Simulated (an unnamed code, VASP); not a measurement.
## ZnCd3Ni in VASP and in the unnamed code

File POSCAR:

```
ZnCd3Ni
1.0
    4.4881821483      0.0000000000      0.0000000000
    0.0000000000      4.4881821483      0.0000000000
    0.0000000000      0.0000000000      4.4881821483
Zn Cd Ni
1 3 1
Direct
    0.0000000000      0.0000000000      0.0000000000
    0.0000000000      0.5000000000      0.5000000000
    0.5000000000      0.0000000000      0.5000000000
    0.5000000000      0.5000000000      0.0000000000
    0.5000000000      0.5000000000      0.5000000000
```

File INCAR.step1:

```
PREC     = Accurate       # precision mode
ENCUT    = 600            # plane-wave cutoff, eV
ISMEAR   = 0              # smearing method
SIGMA    = 0.1            # smearing width, eV
LREAL    = F              # projectors in reciprocal space
LASPH    = T              # aspherical terms in the spheres
NELM     = 60             # most SCF steps
GGA      = PE             # functional
ALGO     = Normal         # electronic algorithm
EDIFF    = 1E-4           # SCF threshold, eV
LWAVE    = T              # write WAVECAR
LCHARG   = F              # write CHGCAR
```

Contents of INCAR.step2:

```
PREC     = Accurate       # precision mode
ENCUT    = 600            # plane-wave cutoff, eV
EDIFF    = 1E-7           # SCF threshold, eV
ISMEAR   = 0              # smearing method
SIGMA    = 0.1            # smearing width, eV
LREAL    = F              # projectors in reciprocal space
LASPH    = T              # aspherical terms in the spheres
NELM     = 60             # most SCF steps
ALGO     = Normal         # electronic algorithm
ISIF     = 3              # what is computed and relaxed
LWAVE    = F              # write WAVECAR
LCHARG   = F              # write CHGCAR
METAGGA  = R2SCAN         # meta-GGA
LMIXTAU  = T            
IBRION   = 2              # ionic algorithm
NSW      = 90             # ionic steps
EDIFFG   = -0.04          # ionic threshold
ISTART   = 1
```

Contents of KPOINTS:

```
Automatic mesh
0
Gamma
  4 4 4
```

Input for the unnamed code:

```yaml
crystal:
  lattice:
    - [4.4881821483, 0.0, 0.0]
    - [0.0, 4.4881821483, 0.0]
    - [0.0, 0.0, 4.4881821483]
  atoms:
    - { symbol: Zn, position: [0.0, 0.0, 0.0] }
    - { symbol: Cd, position: [0.0, 0.5, 0.5] }
    - { symbol: Cd, position: [0.5, 0.0, 0.5] }
    - { symbol: Cd, position: [0.5, 0.5, 0.0] }
    - { symbol: Ni, position: [0.5, 0.5, 0.5] }
basis:
  ecutwfc: 500
kpoints:
  mp_grid: { grid: [4, 4, 4] }
hamiltonian:
  xc: r2scan
scf:
  occupations: { method: gaussian, width: 0.1 }
  lower_state_search: "off"
output:
  forces: true
  stress: true
  eigenvalues: true
relax:
  adjacent_minimum: "off"
  f_tol: 0.04
  max_steps: 70
  cell: { stress_tol: 0.4 }
```

Alike in both runs: task relaxation of cell and atoms; functional r2SCAN; k mesh 4 × 4 × 4; occupations gaussian, width 0.1 eV; no spin polarisation.

|  | VASP | unnamed code |
| --- | --- | --- |
| version | VASP 6.6.1 | unnamed code |
| potentials or method | VASP PAW PBE potentials, release 64 (Zn, Cd, Ni), cutoff 600 eV | scalar-relativistic, plane waves, PAW |
| valence electrons in the cell | 58 | 90 |

|  | VASP | unnamed code | unnamed code less VASP |
| --- | --- | --- | --- |
| gap on the k mesh at the Fermi level, each at its own relaxed structure (eV) | none | none | - |
| relaxed volume (Å³/atom) | 23.67 | 23.24 | -0.428 |
| relaxed length of the cell vector where the two differ most in proportion (Å) | 4.909 | 4.880 | -0.0298 |

VASP's potentials were made for PBE, not for r2SCAN. A gap of «none» marks a metal or a gap that the smearing closes. VASP's potentials hold 58 valence electrons a cell and the unnamed code's 90, so a difference there can come from the potentials and not from the codes.

Noted on VASP's run: the volume moved by over 15 %.

Cost of the runs:

- unnamed code: 60 s of wall time on 1 thread of an Arm Neoverse V2, started by `dft run input.yaml --threads 1 --pin off --max-ram 2560MiB --backend cpu --events-out ev --progress --plain --runs-dir out`.

Each time is that of a single run on a shared host, so it is rough. The unnamed code's time covers its whole relaxation, of 6 steps. The unnamed code was a development build.
